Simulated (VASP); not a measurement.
Wanted: the native input for a VASP 6.6.1 run.

- Task: single point
- Functional: PBE
- Dispersion: D3(BJ)
- Potentials or basis: VASP PAW PBE potentials, release 64 (Si, Ge_d, H)
- Cutoff: 410 eV
- k mesh: 6 × 6 × 1
- Occupations: gaussian, width 0.1 eV
- Spin: no spin polarisation
- Dipole correction: yes
- Further INCAR settings: ALGO = Normal; EDIFF = 1e-06; NBANDS = 48; NELMDL = -8

The structure of Si2Ge2H lies in POSCAR:

```
Si2Ge2H
1.0
    7.8413017966     -0.0000000001      0.0000000000
   -3.9206508982      6.7907665546      0.0000000000
    0.0000000000      0.0000000000     18.5880098198
Si Ge H
4 4 2
Direct
    0.1666666667      0.3333333333      0.2468263071
    0.1666666667      0.8333333333      0.2468263071
    0.6666666667      0.3333333333      0.2468263071
    0.6666666667      0.8333333333      0.2468263071
    0.3333333333      0.1666666667      0.2151924837
    0.3333333333      0.6666666667      0.2151924837
    0.8333333333      0.1666666667      0.2151924837
    0.8333333333      0.6666666667      0.2151924837
    0.6677191565      0.8322808435      0.3054662589
    0.8322808435      0.6677191565      0.3054662589
```

The input as run:

INCAR

```
  PREC = Accurate
  ENCUT = 410
  EDIFF = 1E-6
  ISMEAR = 0
  SIGMA = 0.1
  LREAL = F
  LASPH = T
  NELM = 120
  ALGO = Normal
  ISIF = 2
  LWAVE = F
  LCHARG = T
  LDIPOL = T
  IDIPOL = 3
  DIPOL = 0.5 0.5 0.246
  GGA = PE
  IVDW = 12
  LELF = T
  LVHAR = T
  LVACPOTAV = T
  NBANDS = 48
  GGA_COMPAT = F
  NELMDL = -8
```

KPOINTS

```
regular mesh
0
Gamma
  6 6 1
```

Potentials or basis: VASP PAW PBE potentials, release 64 (Si, Ge_d, H).

Run with:

```sh
$ cat potpaw_PBE.64/Si/POTCAR potpaw_PBE.64/Ge_d/POTCAR potpaw_PBE.64/H/POTCAR > POTCAR
$ mpirun -np 1 vasp_std > vasp.out
```

Results of the run:

```json
{
  "Largest force": "17.692 eV/Å",
  "Band gap on the k mesh": "0.22 eV (least direct gap 0.30 eV)",
  "Dispersion energy per atom": "-0.141 eV"
}
```

Wall time 33 min on 1 thread of Intel Xeon 8259CL, with other jobs on the host, peak memory 0.94 GiB.
